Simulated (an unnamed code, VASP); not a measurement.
**Two plane-wave programs on WS2**

The input POSCAR:

```
WS2
1.0
    3.2121141405      0.0000000000      0.0000000000
   -1.6060570703      2.7542301441      0.0000000000
    0.0000000000      0.0000000000     30.8325707176
W S
1 2
Direct
    0.3330028690      0.6660057380      0.2918991116
    0.6668318988      0.3336637977      0.3423004083
    0.6668318988      0.3336637977      0.2414978149
```

Contents of INCAR.step1:

```
PREC = Accurate
ENCUT = 520
EDIFF = 1E-5
ISMEAR = 0
SIGMA = 0.01
LREAL = F
LASPH = T
NELM = 80
ALGO = Normal
ISIF = 2
LWAVE = T
LCHARG = F
LDIPOL = T
IDIPOL = 3
DIPOL = 0.5 0.5 0.292
GGA = PE
NBANDS = 20
```

The input INCAR.step2:

```
PREC = Accurate
ENCUT = 520
EDIFF = 1E-6
ISMEAR = 0
SIGMA = 0.01
LREAL = F
LASPH = T
NELM = 80
ALGO = Normal
ISIF = 2
LWAVE = F
LCHARG = F
LDIPOL = T
IDIPOL = 3
DIPOL = 0.5 0.5 0.292
GGA = PE
LHFCALC = T
HFSCREEN = 0.2079
PRECFOCK = Normal
ISTART = 1
NBANDS = 20
```

The input KPOINTS:

```
regular mesh
0
Gamma
  6 6 1
```

Input for the unnamed code:

```yaml
crystal:
  lattice:
    - [3.2121141405, 0.0, 0.0]
    - [-1.6060570703, 2.7542301441, 0.0]
    - [0.0, 0.0, 30.8325707176]
  atoms:
    - { symbol: W, position: [0.333002869, 0.666005738, 0.2918991116] }
    - { symbol: S, position: [0.6668318988, 0.3336637977, 0.3423004083] }
    - { symbol: S, position: [0.6668318988, 0.3336637977, 0.2414978149] }
  periodic: [true, true, false]
kpoints:
  mp_grid: { grid: [6, 6, 1] }
  band_path:
    path:
      - [0.0, 0.0, 0.0]
      - [0.5, 0.0, 0.0]
      - [0.3333333333, 0.3333333333, 0.0]
      - [0.335938, 0.330729, 0.0]
    npoints: 1
hamiltonian:
  xc: hse06
scf:
  occupations: { method: fixed }
  n_extra_bands: 4
output:
  forces: true
  stress: true
  eigenvalues: true
  write_density: true
  write_potential: true
  elf: true
  volumetric_format: npy
```

Change from the starting cell: uniaxial_x strain +1.0%.

Alike in both runs: task single point; functional HSE06; k mesh 6 × 6 × 1; no spin polarisation.

```csv
,VASP,unnamed code
version,VASP 6.6.1,unnamed code
potentials or method,"VASP PAW PBE potentials, release 64 (W_sv, S)","plane waves, PAW"
plane-wave cutoff (eV),520,420
occupations,"gaussian, width 0.01 eV",fixed
valence electrons in the cell,26,26
```

```tsv
	VASP	unnamed code	unnamed code less VASP
gap on the k mesh at the Fermi level (eV)	2.19	2.17	-0.015
rms of the force components (eV/Å)	0.117	0.091	-0.0262
```

Atom by atom the forces differ by 0.026 eV/Å (rms over components). The unnamed code's warnings: stress exchange threshold loose, stress scf threshold loose.

Neither program's run includes spin-orbit coupling.

Run times:

|  | unnamed code | VASP |
| --- | --- | --- |
| wall time | 27 s | not given |
| run on | 2 threads | 1 core |
| processor | AMD EPYC 7R13 (Zen 3) | virtual AMD Turin |
| GPUs | 1 NVIDIA H100 GPU | none |
| launch command | not recorded | `mpirun -np 1 vasp_std > vasp.out` |

Each time is that of a single run on a host shared with other jobs, which can slow it. A run may also have computed things that aren't shown. The unnamed code was a development build.
